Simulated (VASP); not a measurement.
Input of a VASP 6.6.1 run:

INCAR

```
SYSTEM = Os
ALGO     = Normal         ! electronic algorithm
EDIFF    = 1E-6           ! SCF threshold, eV
ENCUT    = 600            ! plane-wave cutoff, eV
GGA_COMPAT= .False.      
ISIF     = 2              ! what is computed and relaxed
ISMEAR   = -1             ! smearing method
LASPH    = .True.         ! aspherical terms in the spheres
LCHARG   = .False.        ! write CHGCAR
LREAL    = .False.        ! projectors in reciprocal space
LWAVE    = .False.        ! write WAVECAR
NBANDS   = 10             ! bands
NELM     = 120            ! most SCF steps
PREC     = Accurate       ! precision mode
SIGMA    = 0.1            ! smearing width, eV
```

Contents of KPOINTS:

```
k-points
0
Gamma
  17 17 17
  0 0 0
```

The input POSCAR:

```
Os
1.0
    2.5258031315      0.0000000000      0.0000000000
    0.0000000000      2.5258031315      0.0000000000
    0.0000000000      0.0000000000      2.5258031315
Os
1
Direct
    0.0000000000      0.0000000000      0.0000000000
```

Potentials or basis: VASP PAW LDA potentials, release 64 (Os).

Launch:

```sh
$ cat potpaw_LDA.64/Os/POTCAR > POTCAR
$ mpirun -np 1 vasp_std > vasp.out
```

Q: Estimate the band gap on the k mesh.

A: Zero (bands 4 and 5 overlap by 5.95 eV).

Q: What does it give for the pressure?

A: -2.8 GPa.

Caveat: spin-orbit coupling is left out, which moves the levels of the heavy elements.

Cost: the LDA single point behind this needed 18 s on one MPI rank of Intel Xeon (Emerald Rapids). The host was shared, so the time is rough.
